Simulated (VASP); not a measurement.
# Ru (P6_3/mmc) in VASP: single point with PBEsol

Aim: the single point of Ru with PBEsol.

Program: VASP 6.6.1. These are calculated values, not measurements. Logs are shortened: lines on timing, memory, paths and dates and some standing lists are left out, and cuts for length are marked.

### Step 1. The cell of the first run

Symmetry: P6_3/mmc, No. 194, hexagonal system. The conventional cell has a = 2.689 Å, b = 2.689 Å, c = 4.255 Å, α = 90.00°, β = 90.00°, γ = 120.00°. Ru (site symmetry -6m2) has 12 Ru at 2.63 to 2.69 Å within 3.5 Å.

### Step 2. Single point, PBEsol

Contents of INCAR:

```
SYSTEM = Ru
  ALGO = Normal
  EDIFF = 1E-6
  ENCUT = 500
  GGA = PS
  GGA_COMPAT = .FALSE.
  ISIF = 2
  ISMEAR = -1
  LASPH = .TRUE.
  LCHARG = .FALSE.
  LREAL = .FALSE.
  LWAVE = .FALSE.
  NBANDS = 21
  NELM = 120
  PREC = Accurate
  SIGMA = 0.1
```

Contents of KPOINTS:

```
k-points
0
G
  9 9 5
  0 0 0
```

Contents of POSCAR:

```
Ru
1.0
    2.6885358205      0.0000000000      0.0000000000
   -1.3442679102      2.3283403195      0.0000000000
    0.0000000000      0.0000000000      4.2545796155
Ru
2
Direct
    0.3333333333      0.6666666667      0.2500000000
    0.6666666667      0.3333333333      0.7500000000
```

Potentials or basis: VASP PAW PBE potentials, release 64 (Ru_pv).

On the command line:

```
$ cat potpaw_PBE.64/Ru_pv/POTCAR > POTCAR
$ mpirun -np 1 vasp_std > vasp.out
```

OUTCAR:

```text
SYSTEM = Ru
   EDIFF = 1E-6
   ENCUT = 500
   GGA = PS
   ISIF = 2
   ISMEAR = -1
   LASPH = .TRUE.
   LREAL = .FALSE.
   NELM = 120
   PREC = Accurate

 ion  position               nearest neighbor table
   1  0.333  0.667  0.250-   2 2.63   2 2.63   2 2.63   2 2.63   2 2.63   2 2.63
   2  0.667  0.333  0.750-   1 2.63   1 2.63   1 2.63   1 2.63   1 2.63   1 2.63

  LATTYP: Found a hexagonal cell.
 ALAT       =     2.6885358205
 C/A-ratio  =     1.5824894662

  Lattice vectors:

 A1 = (   2.6885358205,   0.0000000000,   0.0000000000)
 A2 = (  -1.3442679102,   2.3283403195,   0.0000000000)
 A3 = (   0.0000000000,   0.0000000000,   4.2545796155)

Analysis of symmetry for initial positions (statically):
=====================================================================
 Subroutine PRICEL returns:
 Original cell was already a primitive cell.

 Routine SETGRP: Setting up the symmetry group for a
 hexagonal supercell.

 Subroutine GETGRP returns: Found 24 space group operations
 (whereof 12 operations were pure point group operations)
 out of a pool of 24 trial point group operations.

The static configuration has the point symmetry D_3d.
 The point group associated with its full space group is D_6h.

Analysis of symmetry for dynamics (positions and initial velocities):
=====================================================================
 Subroutine PRICEL returns:
 Original cell was already a primitive cell.

 Routine SETGRP: Setting up the symmetry group for a
 hexagonal supercell.

 Subroutine GETGRP returns: Found 24 space group operations
 (whereof 12 operations were pure point group operations)
 out of a pool of 24 trial point group operations.

The dynamic configuration has the point symmetry D_3d.
 The point group associated with its full space group is D_6h.

 Subroutine INISYM returns: Found 24 space group operations
 (whereof 12 operations are pure point group operations),
 and found     1 'primitive' translations

----------------------------------------------------------------------------------------

                                     Primitive cell

  volume of cell :      26.6329

  direct lattice vectors                    reciprocal lattice vectors
     2.688535820  0.000000000  0.000000000     0.371949666  0.214745240  0.000000000
    -1.344267910  2.328340320  0.000000000     0.000000000  0.429490479  0.000000000
     0.000000000  0.000000000  4.254579615     0.000000000  0.000000000  0.235040848

  length of vectors
     2.688535820  2.688535820  4.254579615     0.429490479  0.429490479  0.235040848

  position of ions in fractional coordinates (direct lattice)
     0.333333333  0.666666667  0.250000000
     0.666666667  0.333333333  0.750000000

  ion indices of the primitive-cell ions
   primitive index   ion index
                 1           1
                 2           2

----------------------------------------------------------------------------------------

 KPOINTS: k-points

Automatic generation of k-mesh.
 Grid dimensions read from file:
 generate k-points for:    9    9    5

 Generating k-lattice:

  Cartesian coordinates                     Fractional coordinates (reciprocal lattice)
     0.041327741  0.023860582  0.000000000     0.111111111  0.000000000  0.000000000
     0.000000000  0.047721164  0.000000000     0.000000000  0.111111111  0.000000000
     0.000000000  0.000000000  0.047008170     0.000000000  0.000000000  0.200000000

  Length of vectors
     0.047721164  0.047721164  0.047008170

  Shift w.r.t. Gamma in fractional coordinates (k-lattice)
     0.000000000  0.000000000  0.000000000

 Subroutine IBZKPT returns following result:
 ===========================================

 Found     36 irreducible k-points:

 Following reciprocal coordinates:
            Coordinates               Weight
  0.000000  0.000000  0.000000      1.000000
  0.111111 -0.000000  0.000000      6.000000
  0.222222  0.000000  0.000000      6.000000
  0.333333 -0.000000  0.000000      6.000000
  0.444444  0.000000  0.000000      6.000000
  0.111111  0.111111  0.000000      6.000000
[... 16 lines left out ...]
  0.333333  0.222222  0.200000     24.000000
  0.333333  0.333333  0.200000      4.000000
 [... further k-points ...]
   k-points           NKPTS =     36   k-points in BZ     NKDIM =     36   number of bands    NBANDS=     21
   number of dos      NEDOS =    301   number of ions     NIONS =      2
   total plane-waves  NPLWV =  12800
   dimension x,y,z NGX =    20 NGY =   20 NGZ =   32
   dimension x,y,z NGXF=    40 NGYF=   40 NGZF=   64
   ions per type =               2
   NGX,Y,Z   is equivalent  to a cutoff of  12.37, 12.37, 12.50 a.u.
   NGXF,Y,Z  is equivalent  to a cutoff of  24.73, 24.73, 25.01 a.u.
 SYSTEM =  Ru
   PREC   = accura    normal or accurate (medium, high low for compatibility)
   ISTART =      0    job   : 0-new  1-cont  2-samecut
   ICHARG =      2    charge: 1-file 2-atom 10-const
   ISPIN  =      1    spin polarized calculation?
   LNONCOLLINEAR =      F non collinear calculations
   LSORBIT =      F    spin-orbit coupling
   LASPH  =      T    aspherical Exc in radial PAW
   ENCUT  =  500.0 eV  36.75 Ry    6.06 a.u.   4.90  4.90  7.76*2*pi/ulx,y,z
   NELM   =    120;   NELMIN=  2; NELMDL= -5     # of ELM steps
   EDIFF  = 0.1E-05   stopping-criterion for ELM
   LREAL  =      F    real-space projection
   EDIFFG = 0.1E-04   stopping-criterion for IOM
   NSW    =      0    number of steps for IOM
   IBRION =     -1    ionic relax: 0-MD 1-quasi-New 2-CG
   NFREE  =      0    steps in history (QN), initial steepest desc. (CG)
   ISIF   =      2    stress and relaxation
   ISYM   =      2    0-nonsym 1-usesym 2-fastsym
   POTIM  = 0.5000    time-step for ionic-motion
   TEBEG  =    0.0;   TEEND  =   0.0 temperature during run
   PSTRESS=    0.0 pullay stress
   NELECT =      28.0000    total number of electrons
   NUPDOWN=      -1.0000    fix difference up-down
   EMIN   =  10.00;   EMAX   =-10.00  energy-range for DOS
   EFERMI =   0.00;   METHOD = LEGACY
   ISMEAR =    -1;   SIGMA  =   0.10  broadening in eV -4-tet -1-fermi 0-gaus
   EFERMI_NEDOS =   21; number of points for ismear=-14 and -15
   IALGO  =     38    algorithm
   IMIX   =      4    mixing-type and parameters
     AMIX     =   0.40;   BMIX     =  1.00
     AMIX_MAG =   1.60;   BMIX_MAG =  1.00
  volume/ion in A,a.u.               =      13.32        89.86
  Fermi-wavevector in a.u.,A,eV,Ry     =   1.664643  3.145720 37.702253  2.771037
  Thomas-Fermi vector in A             =   2.751151
   LORBIT       =      0    0 simple, 1 ext, 2 COOP (PROOUT), +10 PAW based schemes
   GGA     = PS    functional components
   LHFCALC =     F    Hartree Fock is set to
   AEXX    =    0.0000 exact exchange contribution
   IVDW    =     0    specifies the selected vdW correction
   LEPSILON=     F    determine dielectric tensor
   LRPA    =     F    only Hartree local field effects (RPA)
 non-spin polarized calculation
  energy-cutoff  :      500.00
  volume of cell :       26.63
 maximum number of plane-waves:       699
 NGX is ok and might be reduce to    20

 number of electron      27.9999997 magnetization

 Free energy of the ion-electron system (eV)
  ---------------------------------------------------
  ext. energy  EPLUGINS =         0.00000000
  ---------------------------------------------------
  free energy    TOTEN  =       -20.39248581 eV

  energy without entropy =      -20.34608094  energy(sigma->0) =      -20.36928337

 E-fermi :  13.1392     XC(G=0): -14.4021

 val. band max:       13.0934158736   @ k =   0.2222   0.0000   0.4000
 cond. band min:      13.1477288591   @ k =   0.1111   0.1111   0.4000
 fundamental gap:      0.0543129855
 Fermi energy:        13.1391535421

 k-point     1 :       0.0000    0.0000    0.0000
  band No.  band energies     occupation
      1     -30.6200      2.00000
      2     -29.6319      2.00000
      3     -29.6319      2.00000
      4     -29.4505      2.00000
      5     -29.4505      2.00000
      6     -29.3945      2.00000
[... 13 lines left out ...]
     20      23.2990      0.00000
     21      23.6072      0.00000

 k-point     2 :       0.1111   -0.0000    0.0000
  band No.  band energies     occupation
      1     -30.5754      2.00000
      2     -29.7261      2.00000
      3     -29.6634      2.00000
      4     -29.5482      2.00000
      5     -29.4635      2.00000
      6     -29.4154      2.00000
[... 13 lines left out ...]
     20      23.2990      0.00000
     21      23.5416      0.00000

 k-point     3 :       0.2222    0.0000    0.0000
  band No.  band energies     occupation
      1     -30.4524      2.00000
      2     -29.9645      2.00000
      3     -29.7872      2.00000
      4     -29.7393      2.00000
      5     -29.4995      2.00000
      6     -29.4782      2.00000
[... 13 lines left out ...]
     20      23.2988      0.00000
     21      23.3836      0.00000

 k-point     4 :       0.3333   -0.0000    0.0000
  band No.  band energies     occupation
      1     -30.2828      2.00000
      2     -30.2350      2.00000
      3     -30.0454      2.00000
      4     -29.8212      2.00000
      5     -29.5788      2.00000
      6     -29.5437      2.00000
[... 13 lines left out ...]
     20      23.2973      0.00000
     21      23.3084      0.00000

 k-point     5 :       0.4444    0.0000    0.0000
  band No.  band energies     occupation
      1     -30.4105      2.00000
      2     -30.2074      2.00000
      3     -30.1309      2.00000
      4     -29.8729      2.00000
      5     -29.6854      2.00000
      6     -29.5738      2.00000
[... 13 lines left out ...]
     20      23.2971      0.00000
     21      24.0801      0.00000

 k-point     6 :       0.1111    0.1111    0.0000
  band No.  band energies     occupation
      1     -30.4915      2.00000
      2     -29.8658      2.00000
      3     -29.7915      2.00000
      4     -29.6503      2.00000
      5     -29.5065      2.00000
      6     -29.4574      2.00000
[... 13 lines left out ...]
     20      23.2989      0.00000
     21      23.4299      0.00000

 k-point     7 :       0.2222    0.1111    0.0000
  band No.  band energies     occupation
      1     -30.3436      2.00000
      2     -30.0985      2.00000
      3     -29.9926      2.00000
      4     -29.7746      2.00000
      5     -29.5702      2.00000
      6     -29.5406      2.00000
[... 13 lines left out ...]
     20      23.2984      0.00000
     21      23.3552      0.00000
[... 291 lines left out ...]
      1     -30.4115      2.00000
      2     -30.2408      2.00000
      3     -30.0083      2.00000
      4     -29.8623      2.00000
      5     -29.6729      2.00000
      6     -29.5999      2.00000
[... 13 lines left out ...]
     20      23.2976      0.00000
     21      23.9674      0.00000

 k-point    21 :       0.4444    0.1111    0.2000
  band No.  band energies     occupation
      1     -30.4717      2.00000
      2     -30.2973      2.00000
      3     -30.0008      2.00000
      4     -29.8590      2.00000
      5     -29.7213      2.00000
      6     -29.6308      2.00000
[... 13 lines left out ...]
     20      23.2931      0.00000
     21      24.2626      0.00000

 k-point    22 :       0.2222    0.2222    0.2000
  band No.  band energies     occupation
      1     -30.3340      2.00000
      2     -30.2367      2.00000
      3     -29.9619      2.00000
      4     -29.9221      2.00000
      5     -29.7174      2.00000
      6     -29.5951      2.00000
[... 13 lines left out ...]
     20      23.2971      0.00000
     21      24.8634      0.00000

 k-point    23 :       0.3333    0.2222    0.2000
  band No.  band energies     occupation
      1     -30.3666      2.00000
      2     -30.2601      2.00000
      3     -30.0779      2.00000
      4     -29.8801      2.00000
      5     -29.8057      2.00000
      6     -29.6663      2.00000
[... 13 lines left out ...]
     20      23.2923      0.00000
     21      23.6313      0.00000

 k-point    24 :       0.3333    0.3333    0.2000
  band No.  band energies     occupation
      1     -30.2506      2.00000
      2     -30.2329      2.00000
      3     -30.2329      2.00000
      4     -29.9345      2.00000
      5     -29.7552      2.00000
      6     -29.7552      2.00000
[... 13 lines left out ...]
     20      23.2991      0.00000
     21      23.2991      0.00000

 [... further k-points ...]

------------------------ aborting loop because EDIFF is reached ----------------------------------------

  FORCE on cell =-STRESS in cart. coord.  units (eV):
  Direction    XX          YY          ZZ          XY          YZ          ZX
  --------------------------------------------------------------------------------------
  -------------------------------------------------------------------------------------
  Total        0.0498857      0.0498857     -0.0864116      0.0000000      0.0000000      0.0000000
  in kB        3.0010119      3.0010119     -5.1983264      0.0000000      0.0000000      0.0000000
  external PRESSURE =       0.2678991 kB  Pullay stress =       0.0000000 kB

 VOLUME and BASIS-vectors are now :
 -----------------------------------------------------------------------------
  energy-cutoff  :      500.00
  volume of cell :       26.63
      direct lattice vectors                 reciprocal lattice vectors
     2.688535820  0.000000000  0.000000000     0.371949666  0.214745240  0.000000000
    -1.344267910  2.328340320  0.000000000     0.000000000  0.429490479  0.000000000
     0.000000000  0.000000000  4.254579615     0.000000000  0.000000000  0.235040848

 POSITION                                       TOTAL-FORCE (eV/Angst)
 -----------------------------------------------------------------------------------
     -0.00000      1.55223      1.06364        -0.000000      0.000000      0.000000
      1.34427      0.77611      3.19093         0.000000     -0.000000      0.000000
 -----------------------------------------------------------------------------------
    total drift:                                0.000000     -0.000000      0.000000

  FREE ENERGIE OF THE ION-ELECTRON SYSTEM (eV)
  ---------------------------------------------------
  free  energy   TOTEN  =       -20.3924858068 eV

  energy  without entropy=      -20.3460809399  energy(sigma->0) =      -20.36928337
```

Run time: 16 s. Hardware: 1 thread of Intel Xeon 8481C, shared host; peak memory 0.14 GiB.

What came out:

| Quantity | Value |
| --- | --- |
| Free energy | -20.3925 eV |
| Pressure | 0.0 GPa |
| Band gap on the k mesh | zero (bands 14 and 15 overlap by 3.15 eV) |

Stress tensor (GPa, compression positive):
```
 0.30  0.00  0.00
 0.00  0.30  0.00
 0.00  0.00 -0.52
```

Caveat: the PAW data sets were made with another functional, which shifts forces and pressure a little.

The gap in the log of VASP goes by the Fermi energy; the results here count the filled bands.